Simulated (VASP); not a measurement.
Wanted: the native input for a VASP 6.6.1 run.

```yaml
Task: relaxation of cell and atoms
Functional: PBE
Potentials_or_basis: VASP PAW PBE potentials, release 64 (K_sv, Si, I)
Cutoff: 600 eV
k_mesh: 10 × 10 × 6
Occupations: gaussian, width 0.1 eV
Spin: no spin polarisation
Dipole_correction: no
Further_INCAR_settings: ALGO = Normal; EDIFF = 1e-07; IBRION = 2; EDIFFG = -0.01; NSW = 100; ISIF = 3
```

The structure of KSi3I lies in POSCAR:

```
KSi3I
1.0
    3.9866364872      0.0000000000      0.0000000000
    0.0000000000      3.9866364872      0.0000000000
    0.0000000000      0.0000000000      8.4805110478
K Si I
1 3 1
Direct
    0.5000000000      0.5000000000      0.7400675015
    0.5000000000      0.0000000000      0.3033846012
    0.0000000000      0.5000000000      0.3033846012
    0.0000000000      0.0000000000      0.4745804865
    0.0000000000      0.0000000000      0.9789827695
```

The cell was generated, and may not be a known phase.

The input as run:

INCAR

```
PREC = Accurate
ENCUT = 600
EDIFF = 1E-7
ISMEAR = 0
SIGMA = 0.1
LREAL = False
LASPH = True
NELM = 100
ALGO = Normal
ISIF = 3
LWAVE = False
LCHARG = False
GGA = PE
IBRION = 2
NSW = 100
EDIFFG = -0.01
```

KPOINTS

```
regular mesh
0
Gamma
  10 10 6
```

Potentials or basis: VASP PAW PBE potentials, release 64 (K_sv, Si, I).

The run is started by

```sh
$ cat potpaw_PBE.64/K_sv/POTCAR potpaw_PBE.64/Si/POTCAR potpaw_PBE.64/I/POTCAR > POTCAR
$ mpirun -np 1 vasp_std > vasp.out
```

Results of the run:

```
Relaxed volume                        : 26.05 Å³/atom
Relaxed cell                          : a = 3.800 Å, b = 3.800 Å, c = 9.021 Å, α = 90.00°, β = 90.00°, γ = 90.00°
Space group after relaxing (to 0.1 Å) : P4mm (No. 99)
Energy gained by relaxing             : 14.4 meV/atom
Ionic steps                           : 20
Pressure after relaxing               : 0.0 GPa
Largest force after relaxing          : 0.007 eV/Å
Band gap on the k mesh                : zero (bands 14 and 15 overlap by 1.65 eV)
```

Caveat: spin-orbit coupling is left out, which moves the levels of the heavy elements.

Wall time 26 min on 1 thread of Intel(R) Xeon(R) Platinum 8559C (Emerald Rapids) (shared host), peak memory 0.49 GiB.
